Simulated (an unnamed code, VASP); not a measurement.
## CuSi3 in VASP and in the unnamed code

```
CELL_PARAMETERS angstrom
3.82924 0.00000 0.00000
0.00000 3.82924 0.00000
0.00000 0.00000 3.82924
ATOMIC_POSITIONS crystal
Si 0.00000 0.50000 0.50000
Si 0.50000 0.00000 0.50000
Si 0.50000 0.50000 0.00000
Cu 0.00000 0.00000 0.00000
```

Alike in both runs: task relaxation of cell and atoms; functional PBE; k mesh 12 × 12 × 12; occupations gaussian, width 0.1 eV; no spin polarisation.

|  | VASP | unnamed code |
| --- | --- | --- |
| version | VASP 6.6.1 | unnamed code |
| potentials or method | VASP PAW PBE potentials, release 64 (Si, Cu) | scalar-relativistic, plane waves, PAW |
| plane-wave cutoff (eV) | 600 | 420 |
| valence electrons in the cell | 23 | 31 |

```tsv
	VASP	unnamed code	unnamed code less VASP
gap on the k mesh at the Fermi level, each at its own relaxed structure (eV)	none	none	-
relaxed volume (Å³/atom)	14.04	14.02	-0.014
relaxed length of the cell vector where the two differ most in proportion (Å)	3.829	3.828	-0.0013
```

A gap of «none» marks a metal or a gap that the smearing closes. VASP's potentials hold 23 valence electrons a cell and the unnamed code's 31, so a difference there can come from the potentials and not from the codes.

Noted on VASP's run: the relaxation stopped at its first step, so nothing moved.
